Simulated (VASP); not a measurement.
# InGaAs2 (Cm) in VASP: single point with PBE

Aim: the single point of InGaAs2 with PBE.

All numbers are computed with VASP 6.6.1; they aren't measurements. Logs are shortened: lines on timing, memory, paths and dates and some standing lists are left out, and cuts for length are marked.

### 1 The cell of the first run

Symmetry: Cm, No. 8, monoclinic system. The conventional cell has a = 7.215 Å, b = 4.219 Å, c = 7.230 Å, α = 90.00°, β = 109.43°, γ = 90.00°. Ga (site symmetry m) has 4 As at 2.45 to 2.54 Å within 3.2 Å. Within 3.4 Å of In (site symmetry m) lie 4 As at 2.60 to 2.65 Å. As (site symmetry m) has 3 Ga at 2.53 to 2.54 Å and 1 In at 2.65 Å within 3.3 Å. Within 3.2 Å of As (site symmetry m) lie 1 Ga at 2.45 Å and 3 In at 2.60 to 2.61 Å.

### 2 Single point, PBE (uniaxial x strain +1.3%)

Input file INCAR:

```
ALGO     = Fast           # electronic algorithm
EDIFF    = 1E-6           # SCF threshold, eV
ENCUT    = 520            # plane-wave cutoff, eV
GGA      = PE             # functional
ISIF     = 2              # what is computed and relaxed
ISMEAR   = -1             # smearing method
LASPH    = T              # aspherical terms in the spheres
LCHARG   = F              # write CHGCAR
LREAL    = F              # projectors in reciprocal space
LWAVE    = F              # write WAVECAR
NBANDS   = 26             # bands
NELM     = 100            # most SCF steps
PREC     = Accurate       # precision mode
SIGMA    = 0.02           # smearing width, eV
```

Input file KPOINTS:

```
k-points
0
Gamma
  8 8 8
```

Input file POSCAR:

```
InGaAs2
1.0
    2.1097126868      1.2025305436      6.8182496381
   -2.1097126868      1.2025305436      6.8182496381
    0.0000000000     -2.4050610872      6.8182496381
Ga In As
1 1 2
Direct
    0.9998668391     -0.0001331609      0.0001151117
    0.4986989379      0.4986989379      0.5018662836
    0.3708713491      0.3708713491      0.3690278255
    0.8805628739      0.8805628739      0.8789907792
```

Potentials or basis: VASP PAW PBE potentials, release 64 (Ga_d, In_d, As).

The run is started by

```console
> cat potpaw_PBE.64/Ga_d/POTCAR potpaw_PBE.64/In_d/POTCAR potpaw_PBE.64/As/POTCAR > POTCAR
> mpirun -np 1 vasp_std > vasp.out
```

OUTCAR:

```text
EDIFF = 1E-6
   ENCUT = 520
   GGA = PE
   ISIF = 2
   ISMEAR = -1
   LASPH = T
   LREAL = F
   NELM = 100
   PREC = Accurate

 ion  position               nearest neighbor table
   1  1.000  1.000  0.000-   4 2.45   3 2.53   3 2.54   3 2.54
   2  0.499  0.499  0.502-   4 2.60   4 2.61   4 2.61   3 2.65
   3  0.371  0.371  0.369-   1 2.53   1 2.54   1 2.54   2 2.65
   4  0.881  0.881  0.879-   1 2.45   2 2.60   2 2.61   2 2.61

  LATTYP: Found a base centered monoclinic cell.
 ALAT       =     7.2151832616
 B/A-ratio  =     0.5847980877
 C/A-ratio  =     1.0020530415
 COS(beta)  =    -0.3326503883

  Lattice vectors:

 A1 = (   2.1097126868,   3.6075916308,   0.0000000000)
 A2 = (  -2.1097126868,   3.6075916308,   0.0000000000)
 A3 = (   0.0000000000,  -2.4050610872,   6.8182496381)

Analysis of symmetry for initial positions (statically):
=====================================================================
 Subroutine PRICEL returns:
 Original cell was already a primitive cell.

 Routine SETGRP: Setting up the symmetry group for a
 base centered monoclinic supercell.

 Subroutine GETGRP returns: Found  2 space group operations
 (whereof  2 operations were pure point group operations)
 out of a pool of  4 trial point group operations.

The static configuration has the point symmetry C_1h.

Analysis of symmetry for dynamics (positions and initial velocities):
=====================================================================
 Subroutine PRICEL returns:
 Original cell was already a primitive cell.

 Routine SETGRP: Setting up the symmetry group for a
 base centered monoclinic supercell.

 Subroutine GETGRP returns: Found  2 space group operations
 (whereof  2 operations were pure point group operations)
 out of a pool of  4 trial point group operations.

The dynamic configuration has the point symmetry C_1h.

 Subroutine INISYM returns: Found  2 space group operations
 (whereof  2 operations are pure point group operations),
 and found     1 'primitive' translations

----------------------------------------------------------------------------------------

                                     Primitive cell

  volume of cell :     103.7871

  direct lattice vectors                    reciprocal lattice vectors
     2.109712687  1.202530544  6.818249638     0.236999096  0.138596618  0.048888403
    -2.109712687  1.202530544  6.818249638    -0.236999096  0.138596618  0.048888403
     0.000000000 -2.405061087  6.818249638     0.000000000 -0.277193236  0.048888403

  length of vectors
     7.237782496  7.237782496  7.229996332     0.278868553  0.278868553  0.281471431

  position of ions in fractional coordinates (direct lattice)
     0.999866839  0.999866839  0.000115112
     0.498698938  0.498698938  0.501866284
     0.370871349  0.370871349  0.369027825
     0.880562874  0.880562874  0.878990779

  ion indices of the primitive-cell ions
   primitive index   ion index
                 1           1
                 2           2
                 3           3
                 4           4

----------------------------------------------------------------------------------------

 KPOINTS: k-points

Automatic generation of k-mesh.
 Grid dimensions read from file:
 generate k-points for:    8    8    8

 Generating k-lattice:

  Cartesian coordinates                     Fractional coordinates (reciprocal lattice)
     0.029624887  0.017324577  0.006111050     0.125000000  0.000000000 -0.000000000
    -0.029624887  0.017324577  0.006111050     0.000000000  0.125000000 -0.000000000
     0.000000000 -0.034649155  0.006111050    -0.000000000 -0.000000000  0.125000000

  Length of vectors
     0.034858569  0.034858569  0.035183929

  Shift w.r.t. Gamma in fractional coordinates (k-lattice)
     0.000000000  0.000000000  0.000000000

 Subroutine IBZKPT returns following result:
 ===========================================

 Found    150 irreducible k-points:

 Following reciprocal coordinates:
            Coordinates               Weight
  0.000000  0.000000  0.000000      1.000000
  0.125000  0.000000  0.000000      4.000000
  0.250000  0.000000  0.000000      4.000000
  0.375000 -0.000000  0.000000      4.000000
  0.500000  0.000000  0.000000      2.000000
  0.125000  0.125000  0.000000      2.000000
[... 16 lines left out ...]
  0.125000  0.000000  0.125000      4.000000
  0.250000  0.000000  0.125000      4.000000
 [... further k-points ...]
   k-points           NKPTS =    150   k-points in BZ     NKDIM =    150   number of bands    NBANDS=     26
   number of dos      NEDOS =    301   number of ions     NIONS =      4
   total plane-waves  NPLWV = 157464
   dimension x,y,z NGX =    54 NGY =   54 NGZ =   54
   dimension x,y,z NGXF=   108 NGYF=  108 NGZF=  108
   ions per type =               1   1   2
   NGX,Y,Z   is equivalent  to a cutoff of  12.40, 12.40, 12.42 a.u.
   NGXF,Y,Z  is equivalent  to a cutoff of  24.81, 24.81, 24.83 a.u.
 SYSTEM =  unknown system
   PREC   = accura    normal or accurate (medium, high low for compatibility)
   ISTART =      0    job   : 0-new  1-cont  2-samecut
   ICHARG =      2    charge: 1-file 2-atom 10-const
   ISPIN  =      1    spin polarized calculation?
   LNONCOLLINEAR =      F non collinear calculations
   LSORBIT =      F    spin-orbit coupling
   LASPH  =      T    aspherical Exc in radial PAW
   ENCUT  =  520.0 eV  38.22 Ry    6.18 a.u.  13.46 13.46 13.44*2*pi/ulx,y,z
   NELM   =    100;   NELMIN=  2; NELMDL= -5     # of ELM steps
   EDIFF  = 0.1E-05   stopping-criterion for ELM
   LREAL  =      F    real-space projection
   EDIFFG = 0.1E-04   stopping-criterion for IOM
   NSW    =      0    number of steps for IOM
   IBRION =     -1    ionic relax: 0-MD 1-quasi-New 2-CG
   NFREE  =      0    steps in history (QN), initial steepest desc. (CG)
   ISIF   =      2    stress and relaxation
   ISYM   =      2    0-nonsym 1-usesym 2-fastsym
   POTIM  = 0.5000    time-step for ionic-motion
   TEBEG  =    0.0;   TEEND  =   0.0 temperature during run
   PSTRESS=    0.0 pullay stress
   NELECT =      36.0000    total number of electrons
   NUPDOWN=      -1.0000    fix difference up-down
   EMIN   =  10.00;   EMAX   =-10.00  energy-range for DOS
   EFERMI =   0.00;   METHOD = LEGACY
   ISMEAR =    -1;   SIGMA  =   0.02  broadening in eV -4-tet -1-fermi 0-gaus
   EFERMI_NEDOS =   21; number of points for ismear=-14 and -15
   IALGO  =     68    algorithm
   IMIX   =      4    mixing-type and parameters
     AMIX     =   0.40;   BMIX     =  1.00
     AMIX_MAG =   1.60;   BMIX_MAG =  1.00
  volume/ion in A,a.u.               =      25.95       175.10
  Fermi-wavevector in a.u.,A,eV,Ry     =   1.150256  2.173668 18.001714  1.323089
  Thomas-Fermi vector in A             =   2.286921
   LORBIT       =      0    0 simple, 1 ext, 2 COOP (PROOUT), +10 PAW based schemes
   GGA     = PE    functional components
   LHFCALC =     F    Hartree Fock is set to
   AEXX    =    0.0000 exact exchange contribution
   IVDW    =     0    specifies the selected vdW correction
   LEPSILON=     F    determine dielectric tensor
   LRPA    =     F    only Hartree local field effects (RPA)
 non-spin polarized calculation
 RMM-DIIS sequential band-by-band and
  energy-cutoff  :      520.00
  volume of cell :      103.79
 maximum number of plane-waves:      2817
 NGX is ok and might be reduce to    54
   NGX = 27   NGY = 27   NGZ = 27

 number of electron      36.0000008 magnetization

 Free energy of the ion-electron system (eV)
  ---------------------------------------------------
  ext. energy  EPLUGINS =         0.00000000
  ---------------------------------------------------
  free energy    TOTEN  =       -15.85972329 eV

  energy without entropy =      -15.85959270  energy(sigma->0) =      -15.85965800

 E-fermi :   4.0319     XC(G=0):  -9.1806

 val. band max:        3.9934112665   @ k =   0.1250   0.1250   0.1250
 cond. band min:       4.0475008368   @ k =   0.0000   0.0000   0.0000
 fundamental gap:      0.0540895703
 Fermi energy:         4.0319279176

 k-point     1 :       0.0000    0.0000    0.0000
  band No.  band energies     occupation
      1     -10.9071      2.00000
      2     -10.8529      2.00000
      3     -10.8523      2.00000
      4     -10.8050      2.00000
      5     -10.8039      2.00000
      6     -10.4099      2.00000
[... 18 lines left out ...]
     25       8.6978      0.00000
     26      11.1233      0.00000

 k-point     2 :       0.1250    0.0000    0.0000
  band No.  band energies     occupation
      1     -10.9064      2.00000
      2     -10.8571      2.00000
      3     -10.8497      2.00000
      4     -10.8056      2.00000
      5     -10.8042      2.00000
      6     -10.4158      2.00000
[... 18 lines left out ...]
     25       9.1302      0.00000
     26      11.4252      0.00000

 k-point     3 :       0.2500    0.0000    0.0000
  band No.  band energies     occupation
      1     -10.9059      2.00000
      2     -10.8663      2.00000
      3     -10.8433      2.00000
      4     -10.8082      2.00000
      5     -10.8034      2.00000
      6     -10.4432      2.00000
[... 18 lines left out ...]
     25      10.1873      0.00000
     26      10.8769      0.00000

 k-point     4 :       0.3750   -0.0000    0.0000
  band No.  band energies     occupation
      1     -10.9081      2.00000
      2     -10.8729      2.00000
      3     -10.8375      2.00000
      4     -10.8108      2.00000
      5     -10.8017      2.00000
      6     -10.4752      2.00000
[... 18 lines left out ...]
     25      10.8620      0.00000
     26      11.0420      0.00000

 k-point     5 :       0.5000    0.0000    0.0000
  band No.  band energies     occupation
      1     -10.9099      2.00000
      2     -10.8747      2.00000
      3     -10.8353      2.00000
      4     -10.8118      2.00000
      5     -10.8007      2.00000
      6     -10.4884      2.00000
[... 18 lines left out ...]
     25      10.4828      0.00000
     26      10.7319      0.00000

 k-point     6 :       0.1250    0.1250    0.0000
  band No.  band energies     occupation
      1     -10.9062      2.00000
      2     -10.8570      2.00000
      3     -10.8500      2.00000
      4     -10.8062      2.00000
      5     -10.8037      2.00000
      6     -10.4158      2.00000
[... 427 lines left out ...]
 k-point    21 :       0.5000    0.5000    0.0000
  band No.  band energies     occupation
      1     -10.9121      2.00000
      2     -10.8780      2.00000
      3     -10.8359      2.00000
      4     -10.8136      2.00000
      5     -10.7996      2.00000
      6     -10.4879      2.00000
[... 18 lines left out ...]
     25      13.1615      0.00000
     26      13.5111      0.00000

 k-point    22 :       0.0000    0.0000    0.1250
  band No.  band energies     occupation
      1     -10.9063      2.00000
      2     -10.8571      2.00000
      3     -10.8500      2.00000
      4     -10.8062      2.00000
      5     -10.8036      2.00000
      6     -10.4154      2.00000
[... 18 lines left out ...]
     25       9.0869      0.00000
     26      11.4119      0.00000

 k-point    23 :       0.1250    0.0000    0.1250
  band No.  band energies     occupation
      1     -10.9064      2.00000
      2     -10.8570      2.00000
      3     -10.8497      2.00000
      4     -10.8056      2.00000
      5     -10.8042      2.00000
      6     -10.4159      2.00000
[... 18 lines left out ...]
     25       9.2204      0.00000
     26      11.1100      0.00000

 k-point    24 :       0.2500    0.0000    0.1250
  band No.  band energies     occupation
      1     -10.9057      2.00000
      2     -10.8638      2.00000
      3     -10.8452      2.00000
      4     -10.8067      2.00000
      5     -10.8045      2.00000
      6     -10.4326      2.00000
[... 18 lines left out ...]
     25       9.6785      0.00000
     26      10.7705      0.00000

 [... further k-points ...]

------------------------ aborting loop because EDIFF is reached ----------------------------------------

  FORCE on cell =-STRESS in cart. coord.  units (eV):
  Direction    XX          YY          ZZ          XY          YZ          ZX
  --------------------------------------------------------------------------------------
  -------------------------------------------------------------------------------------
  Total        0.6754127      1.2354147      1.3893213      0.0000000      0.0872126      0.0000000
  in kB       10.4264445     19.0712769     21.4471554      0.0000000      1.3463132      0.0000000
  external PRESSURE =      16.9816256 kB  Pullay stress =       0.0000000 kB

 VOLUME and BASIS-vectors are now :
 -----------------------------------------------------------------------------
  energy-cutoff  :      520.00
  volume of cell :      103.79
      direct lattice vectors                 reciprocal lattice vectors
     2.109712687  1.202530544  6.818249638     0.236999096  0.138596618  0.048888403
    -2.109712687  1.202530544  6.818249638    -0.236999096  0.138596618  0.048888403
     0.000000000 -2.405061087  6.818249638     0.000000000 -0.277193236  0.048888403

 POSITION                                       TOTAL-FORCE (eV/Angst)
 -----------------------------------------------------------------------------------
      0.00000      2.40446     13.63547         0.000000     -0.011402      0.064471
      0.00000     -0.00762     10.22236         0.000000     -0.008117     -0.043711
      0.00000      0.00443      7.57351         0.000000      0.011783     -0.000197
      0.00000      0.00378     18.00097         0.000000      0.007737     -0.020563
 -----------------------------------------------------------------------------------
    total drift:                                0.000000     -0.000025      0.000208

  FREE ENERGIE OF THE ION-ELECTRON SYSTEM (eV)
  ---------------------------------------------------
  free  energy   TOTEN  =       -15.8597232946 eV

  energy  without entropy=      -15.8595927012  energy(sigma->0) =      -15.85965800
```

Wall time 13 min (1 thread of AMD EPYC 9R45 (Zen 5), shared host); peak memory 0.67 GiB.

Results:

```yaml
Free_energy: -15.8597 eV
Pressure: 1.7 GPa
Largest_force: 0.065 eV/Å
Band_gap_on_the_k_mesh: 0.05 eV (least direct gap 0.08 eV)
```

Forces in eV/Å, atoms in the order of the input:
```
Ga   0.000 -0.011  0.064
In   0.000 -0.008 -0.044
As   0.000  0.012  0.000
As   0.000  0.008 -0.021
```

Levels at points of the mesh, in eV from the valence-band top:
```
           k point  band 16  band 17  band 18  band 19  band 20  band 21
(0.00, 0.00, 0.00)    -0.44    -0.06    -0.02     0.05     0.99     3.62
(0.50, 0.00, 0.00)    -2.86    -2.06    -1.57     1.81     2.62     4.22
(0.50, 0.50, 0.00)    -2.41    -1.07    -1.06     0.70     1.50     1.80
(0.00, 0.00, 0.50)    -2.85    -2.15    -1.68     1.69     2.48     4.25
(0.50, 0.00, 0.50)    -2.43    -1.06    -0.96     0.80     1.53     1.85
(0.50, 0.50, 0.50)    -0.90    -0.44    -0.35     0.56     1.74     4.14
```

Caveat: the cell differs from its parent crystal (uniaxial x strain +1.3%); spin-orbit coupling is left out, which moves the levels of the heavy elements.
